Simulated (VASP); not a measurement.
Here is a VASP 6.6.1 calculation.

Contents of INCAR:

```
SYSTEM = CoSi2
PREC     = Accurate       ! precision mode
ENCUT    = 520            ! plane-wave cutoff, eV
EDIFF    = 1E-8           ! SCF threshold, eV
ISMEAR   = 1              ! smearing method
SIGMA    = 0.2            ! smearing width, eV
LREAL    = .False.        ! projectors in reciprocal space
LASPH    = .True.         ! aspherical terms in the spheres
NELM     = 60             ! most SCF steps
ALGO     = Normal         ! electronic algorithm
ISIF     = 2              ! what is computed and relaxed
LWAVE    = .False.        ! write WAVECAR
LCHARG   = .False.        ! write CHGCAR
GGA      = PE             ! functional
NBANDS   = 16             ! bands
IBRION   = 8              ! ionic algorithm
NSW      = 1              ! ionic steps
```

File KPOINTS:

```
regular mesh
0
Gamma
  12 12 12
  0 0 0
```

Contents of POSCAR:

```
CoSi2
1.0
    0.0000000000      2.6820000000      2.6820000000
    2.6820000000      0.0000000000      2.6820000000
    2.6820000000      2.6820000000      0.0000000000
Co Si
1 2
Direct
    0.0000000000      0.0000000000      0.0000000000
    0.7500000000      0.7500000000      0.7500000000
    0.2500000000      0.2500000000      0.2500000000
```

Potentials or basis: VASP PAW PBE potentials, release 64 (Co, Si).

Launch:

```bash
$ cat potpaw_PBE.64/Co/POTCAR potpaw_PBE.64/Si/POTCAR > POTCAR
$ mpirun -np 1 vasp_std > vasp.out
```

What does it give for the highest phonon frequency at Γ?

330 cm⁻¹.

Phonon frequencies in cm⁻¹ (negative: imaginary):
```csv
q point,frequencies
"(0.000, 0.000, 0.000)",0 0 0 325 325 325 330 330 330
```

Spin polarisation is off, so any magnetic state and its effect on volume and gap are missing.

Cost: the PBE phonon run behind this took 3.6 min (wall time) on one MPI rank of Intel Xeon Platinum 8488C (Sapphire Rapids). The host was shared with other jobs, which can slow a run.
